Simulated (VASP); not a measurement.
Write the native input for VASP 6.6.1 that does the following.

```yaml
Task: single point
Functional: PBE
Dispersion: D3(BJ)
Potentials_or_basis: VASP PAW PBE potentials, release 64 (Ge_d, Cu)
Cutoff: 520 eV
k_mesh: 9 × 9 × 1
Occupations: gaussian, width 0.1 eV
Spin: no spin polarisation
Dipole_correction: yes
Further_INCAR_settings: ALGO = Normal; EDIFF = 1e-07; NBANDS = 42
```

The structure of CuGe4 lies in POSCAR:

```
CuGe4
1.0
    4.0303587933      0.0000000000      0.0000000000
   -2.0151793967      3.4903931014      0.0000000000
    0.0000000000      0.0000000000     21.4984134729
Ge Cu
4 1
Direct
    0.3333333333      0.6666666667      0.1860602414
    0.0000000000      0.0000000000      0.2243278812
    0.0000000000      0.0000000000      0.3459155542
    0.6666666667      0.3333333333      0.3813496974
    0.7777777778      0.7777777778      0.5348493966
```

One way to write it, as run:

INCAR

```
SYSTEM = CuGe4
PREC     = Accurate       ! precision mode
ENCUT    = 520            ! plane-wave cutoff, eV
EDIFF    = 1E-7           ! SCF threshold, eV
ISMEAR   = 0              ! smearing method
SIGMA    = 0.1            ! smearing width, eV
LREAL    = .False.        ! projectors in reciprocal space
LASPH    = .True.         ! aspherical terms in the spheres
NELM     = 100            ! most SCF steps
ALGO     = Normal         ! electronic algorithm
ISIF     = 2              ! what is computed and relaxed
LWAVE    = .False.        ! write WAVECAR
LCHARG   = .False.        ! write CHGCAR
LDIPOL   = .True.       
IDIPOL   = 3            
DIPOL    = 0.5 0.5 0.335
GGA      = PE             ! functional
IVDW     = 12             ! dispersion correction
NBANDS   = 42             ! bands
```

KPOINTS

```
regular mesh
0
Gamma
  9 9 1
  0 0 0
```

Potentials or basis: VASP PAW PBE potentials, release 64 (Ge_d, Cu).

Command:

```console
$ cat potpaw_PBE.64/Ge_d/POTCAR potpaw_PBE.64/Cu/POTCAR > POTCAR
$ mpirun -np 1 vasp_std > vasp.out
```

Results of the run:

```json
{
  "Largest force": "0.506 eV/Å",
  "Band gap on the k mesh": "zero (an odd number of electrons rules out a gap without spin polarisation)",
  "Dispersion energy per atom": "-0.232 eV"
}
```

Caveat: an odd number of electrons without spin polarisation forces a metal; a magnetic or distorted state may lie lower.

Wall time 8.9 min on 1 thread of AMD EPYC 9R45 96-Core Processor (Zen 5), on a shared host, peak memory 0.64 GiB.
